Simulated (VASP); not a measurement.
# Na (Im-3m) in VASP: notebook

Na is run at these levels: PBEsol; tasks: relaxation of cell and atoms, single point.

All numbers are computed with VASP 6.6.1; they aren't measurements. Logs are shortened: lines on timing, memory, paths and dates and some standing lists are left out, and cuts for length are marked.

## (1) The cell of the first run

Symmetry: Im-3m, No. 229, cubic system. The conventional cell has a = 2.336 Å, b = 2.336 Å, c = 2.336 Å, α = 90.00°, β = 90.00°, γ = 90.00°. Within 2.7 Å of Na (site symmetry m-3m) lie 14 Na at 2.02 to 2.34 Å.

## (2) Relaxation of cell and atoms, PBEsol, target pressure 400 GPa, at which the enthalpy is minimised

Contents of INCAR:

```
SYSTEM = Na
PREC = Accurate
ENCUT = 500
EDIFF = 1E-7
ISMEAR = 0
SIGMA = 0.1
LREAL = .FALSE.
LASPH = .TRUE.
NELM = 120
ALGO = Normal
ISIF = 3
LWAVE = .FALSE.
LCHARG = .FALSE.
GGA = PS
IBRION = 2
NSW = 70
EDIFFG = -0.004
PSTRESS = 4000.0
GGA_COMPAT = .FALSE.
NELMIN = 4
```

Contents of KPOINTS:

```
regular mesh
0
G
  22 22 22
  0 0 0
```

Contents of POSCAR:

```
Na
1.0
   -1.1678697541      1.1678697541      1.1678697541
    1.1678697541     -1.1678697541      1.1678697541
    1.1678697541      1.1678697541     -1.1678697541
Na
1
Direct
    0.0000000000      0.0000000000      0.0000000000
```

Potentials or basis: VASP PAW PBE potentials, release 64 (Na_pv).

Started as:

```bash
cat potpaw_PBE.64/Na_pv/POTCAR > POTCAR
mpirun -np 1 vasp_std > vasp.out
```

OUTCAR:

```text
SYSTEM = Na
   PREC = Accurate
   ENCUT = 500
   EDIFF = 1E-7
   ISMEAR = 0
   LREAL = .FALSE.
   LASPH = .TRUE.
   NELM = 120
   ISIF = 3
   GGA = PS
   IBRION = 2
   NSW = 70
   EDIFFG = -0.004
   PSTRESS = 4000.0
   NELMIN = 4

 ion  position               nearest neighbor table
   1  0.000  0.000  0.000-

  LATTYP: Found a body centered cubic cell.
 ALAT       =     2.3357395082

  Lattice vectors:

 A1 = (  -1.1678697541,   1.1678697541,   1.1678697541)
 A2 = (   1.1678697541,  -1.1678697541,   1.1678697541)
 A3 = (   1.1678697541,   1.1678697541,  -1.1678697541)

Analysis of symmetry for initial positions (statically):
=====================================================================
 Subroutine PRICEL returns:
 Original cell was already a primitive cell.

 Routine SETGRP: Setting up the symmetry group for a
 body centered cubic supercell.

 Subroutine GETGRP returns: Found 48 space group operations
 (whereof 48 operations were pure point group operations)
 out of a pool of 48 trial point group operations.

The static configuration has the point symmetry O_h .

Analysis of symmetry for dynamics (positions and initial velocities):
=====================================================================
 Subroutine PRICEL returns:
 Original cell was already a primitive cell.

 Routine SETGRP: Setting up the symmetry group for a
 body centered cubic supercell.

 Subroutine GETGRP returns: Found 48 space group operations
 (whereof 48 operations were pure point group operations)
 out of a pool of 48 trial point group operations.

The dynamic configuration has the point symmetry O_h .

 Subroutine INISYM returns: Found 48 space group operations
 (whereof 48 operations are pure point group operations),
 and found     1 'primitive' translations

----------------------------------------------------------------------------------------

                                     Primitive cell

  volume of cell :       6.3715

  direct lattice vectors                    reciprocal lattice vectors
    -1.167869754  1.167869754  1.167869754     0.000000000  0.428129933  0.428129933
     1.167869754 -1.167869754  1.167869754     0.428129933  0.000000000  0.428129933
     1.167869754  1.167869754 -1.167869754     0.428129933  0.428129933  0.000000000

  length of vectors
     2.022809751  2.022809751  2.022809751     0.605467158  0.605467158  0.605467158

  position of ions in fractional coordinates (direct lattice)
     0.000000000  0.000000000  0.000000000

  ion indices of the primitive-cell ions
   primitive index   ion index
                 1           1

----------------------------------------------------------------------------------------

 KPOINTS: regular mesh

Automatic generation of k-mesh.
 Grid dimensions read from file:
 generate k-points for:   22   22   22

 Generating k-lattice:

  Cartesian coordinates                     Fractional coordinates (reciprocal lattice)
     0.000000000  0.019460452  0.019460452     0.045454545  0.000000000  0.000000000
     0.019460452  0.000000000  0.019460452     0.000000000  0.045454545  0.000000000
     0.019460452  0.019460452  0.000000000     0.000000000  0.000000000  0.045454545

  Length of vectors
     0.027521234  0.027521234  0.027521234

  Shift w.r.t. Gamma in fractional coordinates (k-lattice)
     0.000000000  0.000000000  0.000000000

 Subroutine IBZKPT returns following result:
 ===========================================

 Found    328 irreducible k-points:

 Following reciprocal coordinates:
            Coordinates               Weight
  0.000000  0.000000  0.000000      1.000000
  0.045455  0.000000  0.000000     12.000000
  0.090909  0.000000  0.000000     12.000000
  0.136364  0.000000  0.000000     12.000000
  0.181818  0.000000  0.000000     12.000000
  0.227273  0.000000  0.000000     12.000000
[... 16 lines left out ...]
  0.090909  0.090909  0.000000     24.000000
  0.136364  0.090909  0.000000     48.000000
 [... further k-points ...]
   k-points           NKPTS =    328   k-points in BZ     NKDIM =    328   number of bands    NBANDS=      7
   number of dos      NEDOS =    301   number of ions     NIONS =      1
   total plane-waves  NPLWV =   4096
   dimension x,y,z NGX =    16 NGY =   16 NGZ =   16
   dimension x,y,z NGXF=    32 NGYF=   32 NGZF=   32
   ions per type =               1
   NGX,Y,Z   is equivalent  to a cutoff of  13.15, 13.15, 13.15 a.u.
   NGXF,Y,Z  is equivalent  to a cutoff of  26.30, 26.30, 26.30 a.u.
 SYSTEM =  Na
   PREC   = accura    normal or accurate (medium, high low for compatibility)
   ISTART =      0    job   : 0-new  1-cont  2-samecut
   ICHARG =      2    charge: 1-file 2-atom 10-const
   ISPIN  =      1    spin polarized calculation?
   LNONCOLLINEAR =      F non collinear calculations
   LSORBIT =      F    spin-orbit coupling
   LASPH  =      T    aspherical Exc in radial PAW
   ENCUT  =  500.0 eV  36.75 Ry    6.06 a.u.   3.69  3.69  3.69*2*pi/ulx,y,z
   NELM   =    120;   NELMIN=  4; NELMDL= -5     # of ELM steps
   EDIFF  = 0.1E-06   stopping-criterion for ELM
   LREAL  =      F    real-space projection
   EDIFFG = -.4E-02   stopping-criterion for IOM
   NSW    =     70    number of steps for IOM
   IBRION =      2    ionic relax: 0-MD 1-quasi-New 2-CG
   NFREE  =      1    steps in history (QN), initial steepest desc. (CG)
   ISIF   =      3    stress and relaxation
   ISYM   =      2    0-nonsym 1-usesym 2-fastsym
   POTIM  = 0.5000    time-step for ionic-motion
   TEBEG  =    0.0;   TEEND  =   0.0 temperature during run
   PSTRESS= 4000.0 pullay stress
   NELECT =       7.0000    total number of electrons
   NUPDOWN=      -1.0000    fix difference up-down
   EMIN   =  10.00;   EMAX   =-10.00  energy-range for DOS
   EFERMI =   0.00;   METHOD = LEGACY
   ISMEAR =     0;   SIGMA  =   0.10  broadening in eV -4-tet -1-fermi 0-gaus
   EFERMI_NEDOS =   21; number of points for ismear=-14 and -15
   IALGO  =     38    algorithm
   IMIX   =      4    mixing-type and parameters
     AMIX     =   0.40;   BMIX     =  1.00
     AMIX_MAG =   1.60;   BMIX_MAG =  1.00
  volume/ion in A,a.u.               =       6.37        43.00
  Fermi-wavevector in a.u.,A,eV,Ry     =   1.689247  3.192214 38.824969  2.853555
  Thomas-Fermi vector in A             =   2.771408
   LORBIT       =      0    0 simple, 1 ext, 2 COOP (PROOUT), +10 PAW based schemes
   GGA     = PS    functional components
   LHFCALC =     F    Hartree Fock is set to
   AEXX    =    0.0000 exact exchange contribution
   IVDW    =     0    specifies the selected vdW correction
   LEPSILON=     F    determine dielectric tensor
   LRPA    =     F    only Hartree local field effects (RPA)
 conjugate gradient relaxation of ions
 non-spin polarized calculation
 Gauss-broadening in eV      SIGMA  =   0.10
  energy-cutoff  :      500.00
  volume of cell :        6.37
 maximum number of plane-waves:       177
   NGX =  7   NGY =  7   NGZ =  7

--------------------------------------- Ionic step        1  -------------------------------------------

 number of electron       6.9999996 magnetization

 Free energy of the ion-electron system (eV)
  ---------------------------------------------------
  ext. energy  EPLUGINS =         0.00000000
  ---------------------------------------------------
  free energy    TOTEN  =         6.99326770 eV

  energy without entropy =        6.99429557  energy(sigma->0) =        6.99378163

------------------------ aborting loop because EDIFF is reached ----------------------------------------

  FORCE on cell =-STRESS in cart. coord.  units (eV):
  Direction    XX          YY          ZZ          XY          YZ          ZX
  --------------------------------------------------------------------------------------
  -------------------------------------------------------------------------------------
  Total       16.0901029     16.0901029     16.0901029      0.0000000      0.0000000     -0.0000000
  in kB     4046.0028142   4046.0028142   4046.0028142      0.0000000      0.0000000     -0.0000000
  external PRESSURE =      46.0028142 kB  Pullay stress =    4000.0000000 kB

 VOLUME and BASIS-vectors are now :
 -----------------------------------------------------------------------------
  energy-cutoff  :      500.00
  volume of cell :        6.37
      direct lattice vectors                 reciprocal lattice vectors
    -1.167869754  1.167869754  1.167869754     0.000000000  0.428129933  0.428129933
     1.167869754 -1.167869754  1.167869754     0.428129933  0.000000000  0.428129933
     1.167869754  1.167869754 -1.167869754     0.428129933  0.428129933  0.000000000
[... 44 lines left out ...]
  FREE ENERGIE OF THE ION-ELECTRON SYSTEM (eV)
  ---------------------------------------------------
  free  energy   TOTEN  =         6.5782338553 eV

  energy  without entropy=        6.5792734914  energy(sigma->0) =        6.57875367

  enthalpy is  TOTEN    =        22.9102959132 eV   P V=       16.3320620579

--------------------------------------- Ionic step        3  -------------------------------------------

 number of electron       6.9999994 magnetization

 Free energy of the ion-electron system (eV)
  ---------------------------------------------------
  ext. energy  EPLUGINS =         0.00000000
  ---------------------------------------------------
  free energy    TOTEN  =         6.92341166 eV

  energy without entropy =        6.92444222  energy(sigma->0) =        6.92392694

 E-fermi :  16.3646     XC(G=0): -13.9222

 val. band max:       16.3604882292   @ k =  -0.3182   0.3182   0.3182
 cond. band min:      16.3851292295   @ k =   0.2727   0.2273   0.0000
 fundamental gap:      0.0246410002
 Fermi energy:        16.3645739215

 k-point     1 :       0.0000    0.0000    0.0000
  band No.  band energies     occupation
      1     -12.7686      2.00000
      2     -12.7686      2.00000
      3     -12.7686      2.00000
      4       7.2707      2.00000
      5      42.2998      0.00000
      6      42.2998      0.00000
      7      42.2998      0.00000

 k-point     2 :       0.0455    0.0000    0.0000
  band No.  band energies     occupation
      1     -12.8713      2.00000
      2     -12.7897      2.00000
      3     -12.7707      2.00000
      4       7.4230      2.00000
      5      41.1366      0.00000
      6      41.4469      0.00000
      7      42.4107      0.00000
[... 201 lines left out ...]
 k-point    23 :       0.0909    0.0909    0.0000
  band No.  band energies     occupation
      1     -13.8428      2.00000
      2     -12.9567      2.00000
      3     -12.8545      2.00000
      4       8.9595      2.00000
      5      34.3869      0.00000
      6      36.1194      0.00000
      7      42.5865      0.00000

 k-point    24 :       0.1364    0.0909    0.0000
  band No.  band energies     occupation
      1     -14.3347      2.00000
      2     -13.0812      2.00000
      3     -12.8857      2.00000
      4       9.8307      2.00000
      5      31.9036      0.00000
      6      34.5298      0.00000
      7      42.2793      0.00000

 [... further k-points ...]

------------------------ aborting loop because EDIFF is reached ----------------------------------------

  FORCE on cell =-STRESS in cart. coord.  units (eV):
  Direction    XX          YY          ZZ          XY          YZ          ZX
  --------------------------------------------------------------------------------------
  -------------------------------------------------------------------------------------
  Total       15.9750257     15.9750257     15.9750257      0.0000000      0.0000000      0.0000000
  in kB     3999.5999021   3999.5999021   3999.5999021      0.0000000      0.0000000      0.0000000
  external PRESSURE =      -0.4000979 kB  Pullay stress =    4000.0000000 kB

 VOLUME and BASIS-vectors are now :
 -----------------------------------------------------------------------------
  energy-cutoff  :      500.00
  volume of cell :        6.40
      direct lattice vectors                 reciprocal lattice vectors
    -1.169567260  1.169567260  1.169567260     0.000000000  0.427508547  0.427508547
     1.169567260 -1.169567260  1.169567260     0.427508547  0.000000000  0.427508547
     1.169567260  1.169567260 -1.169567260     0.427508547  0.427508547  0.000000000

 POSITION                                       TOTAL-FORCE (eV/Angst)
 -----------------------------------------------------------------------------------
      0.00000     -0.00000      0.00000         0.000000      0.000000      0.000000
 -----------------------------------------------------------------------------------
    total drift:                                0.000000     -0.000000     -0.000000

  FREE ENERGIE OF THE ION-ELECTRON SYSTEM (eV)
  ---------------------------------------------------
  free  energy   TOTEN  =         6.9234116605 eV

  energy  without entropy=        6.9244422154  energy(sigma->0) =        6.92392694

  enthalpy is  TOTEN    =        22.9000353968 eV   P V=       15.9766237364

 reached required accuracy - stopping structural energy minimisation
```

Wall time 19 s (1 thread of Intel Xeon 8481C, shared host); peak memory 0.12 GiB.

What came out:

```yaml
Free_energy: 6.9234 eV
Relaxed_volume: 6.40 Å³/atom
Relaxed_cell: a = 2.026 Å, b = 2.026 Å, c = 2.026 Å, α = 109.47°, β = 109.47°, γ = 109.47°
Space_group_after_relaxing_to_0.1_Å: Im-3m (No. 229)
Energy_change_on_relaxing_the_run_minimises_the_enthalpy: -69.9 meV/atom
Ionic_steps: 3
Pressure_after_relaxing: 400.0 GPa
Band_gap_on_the_k_mesh: zero (an odd number of electrons rules out a gap without spin polarisation)
```

Step by step:
```csv
step,energy change (eV),largest force (eV/Å),pressure (GPa),volume (Å³)
1,0.0000,0.0000,404.60,6.37
2,-0.4150,0.0000,377.27,6.54
3,-0.0699,0.0000,399.96,6.40
```

Final structure:
```xyz
1
Lattice="-1.1696 1.1696 1.1696 1.1696 -1.1696 1.1696 1.1696 1.1696 -1.1696" Properties=species:S:1:pos:R:3 pbc="T T T"
Na    0.0000    0.0000    0.0000
```

Caveat: the cell is relaxed towards a set pressure, so the run minimises the enthalpy, not the energy; atoms lie so close that the PAW spheres overlap strongly, which falsifies energies and pressures; the PAW data sets were made with another functional, which shifts forces and pressure a little.

(Continued in part 2 of 3.)

The gap in the log of VASP goes by the Fermi energy; the results here count the filled bands.